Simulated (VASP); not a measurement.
BP:

```xyz
2
Lattice="-0.0703 2.2887 2.2887 2.2887 -0.0703 2.2887 2.2887 2.2887 -0.0703" Properties=species:S:1:pos:R:3 pbc="T T T"
B    -0.0044   -0.0044   -0.0044
P     1.1311    1.1311    1.1311
```

This cell differs from its parent crystal: epitaxial 111 strain +4.0%.

Base run:

| Item | Value |
| --- | --- |
| Program | VASP 6.6.1 |
| Functional | HSE06 |
| Potentials or basis | VASP PAW PBE potentials, release 64 (B, P) |
| Cutoff | 520 eV |
| k mesh | 6 × 6 × 6 |
| Occupations | gaussian, width 0.01 eV |
| Spin | no spin polarisation |

Its results: band gap on the k mesh 1.85 eV, indirect (least direct gap 3.83 eV); pressure -12.2 GPa; largest force 0.015 eV/Å.

**Question.** The run is repeated on the same cell with these changes: functional from HSE06 to PBE. What comes out?

**Answer.** Band gap on the k mesh 1.12 eV, indirect (least direct gap 2.91 eV); pressure -9.0 GPa; largest force 0.028 eV/Å.

HSE06 gives the wider gap, since exact exchange removes part of the self-interaction.

Caveats: the PAW data sets were made with another functional, which shifts forces and pressure a little (some runs).

A k mesh can miss the band edges.

Wall-clock times with 2 atoms in the input: PBE single point, 11 s on one MPI rank of Intel Xeon 8259CL; HSE06 single point, 14 min on one MPI rank of Intel Xeon 6975P-C. Launch command: `mpirun -np 1 vasp_std > vasp.out`. Each time covers all that its run computed. The hosts were shared with other jobs, which can slow a run.
